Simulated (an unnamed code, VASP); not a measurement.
**Two plane-wave programs on YbRe**

File POSCAR:

```
YbRe
1.0
    3.3498716754      0.0000000000      0.0000000000
    0.0000000000      3.3833703922      0.0000000000
    0.0000000000      0.0000000000      3.3498716754
Yb Re
1 1
Direct
    0.0000000000      0.0000000000      0.0000000000
    0.5000000000      0.5000000000      0.5000000000
```

Contents of INCAR.step1:

```
PREC     = Accurate       # precision mode
ENCUT    = 520            # plane-wave cutoff, eV
ISMEAR   = 0              # smearing method
SIGMA    = 0.05           # smearing width, eV
LREAL    = False          # projectors in reciprocal space
LASPH    = True           # aspherical terms in the spheres
NELM     = 100            # most SCF steps
NBANDS   = 22             # bands
GGA      = PE             # functional
ALGO     = Normal         # electronic algorithm
EDIFF    = 1E-4           # SCF threshold, eV
LWAVE    = True           # write WAVECAR
LCHARG   = False          # write CHGCAR
```

The input INCAR.step2:

```
PREC     = Accurate       # precision mode
ENCUT    = 520            # plane-wave cutoff, eV
EDIFF    = 1E-6           # SCF threshold, eV
ISMEAR   = 0              # smearing method
SIGMA    = 0.05           # smearing width, eV
LREAL    = False          # projectors in reciprocal space
LASPH    = True           # aspherical terms in the spheres
NELM     = 100            # most SCF steps
ALGO     = Normal         # electronic algorithm
ISIF     = 2              # what is computed and relaxed
LWAVE    = False          # write WAVECAR
LCHARG   = False          # write CHGCAR
METAGGA  = R2SCAN         # meta-GGA
LMIXTAU  = True         
NBANDS   = 22             # bands
ISTART   = 1
```

Contents of KPOINTS:

```
Automatic mesh
0
Gamma
  10 10 10
```

Input for the unnamed code:

```yaml
crystal:
  lattice:
    - [3.3498716754, 0.0, 0.0]
    - [0.0, 3.3833703922, 0.0]
    - [0.0, 0.0, 3.3498716754]
  atoms:
    - { symbol: Yb, position: [0.0, 0.0, 0.0] }
    - { symbol: Re, position: [0.5, 0.5, 0.5] }
basis:
  ecutwfc: 500
  ecutrho_ratio: 4
kpoints:
  mp_grid: { grid: [10, 10, 10] }
hamiltonian:
  xc: r2scan
scf:
  occupations: { method: gaussian, width: 0.05 }
output:
  forces: true
  stress: true
  eigenvalues: true
```

Change from the starting cell: strain e2 = +0.01, atoms carried along.

Alike in both runs: task single point; functional r2SCAN; k mesh 10 × 10 × 10; occupations gaussian, width 0.05 eV; no spin polarisation.

|  | VASP | unnamed code |
| --- | --- | --- |
| version | VASP 6.6.1 | unnamed code |
| potentials or method | VASP PAW PBE potentials, release 64 (Yb, Re) | scalar-relativistic, plane waves, PAW |
| plane-wave cutoff (eV) | 520 | 500 |
| valence electrons in the cell | 31 | 39 |

The unnamed code gave:

* gap on the k mesh at the Fermi level (eV): none
* pressure (GPa): -1.2
* traceless stress, the component that is largest in VASP (GPa): 0.13

Problem. Which values does VASP return?

Solution. gap on the k mesh at the Fermi level (eV): none; pressure (GPa): -0.7; traceless stress, the component that is largest in VASP (GPa): 0.11.

VASP's potentials were made for PBE, not for r2SCAN. A gap of «none» marks a metal or a gap that the smearing closes. The functional is the same, so the differences come from potentials, cutoffs and numerics. VASP's potentials hold 31 valence electrons a cell and the unnamed code's 39, so a difference there can come from the potentials and not from the codes.

Neither program's run includes spin-orbit coupling.

Cost of the runs:

- unnamed code: 11 s of wall time on 2 threads of an Arm Neoverse V2, started by `dft run input.yaml --threads 2 --pin off --max-ram 2662MiB --backend cpu --events-out ev --progress --plain --runs-dir out`.

Each time is that of a single run on a shared host, so it is rough. A run may also have computed things that aren't shown. The unnamed code was a development build. These times show the scale of the cost.
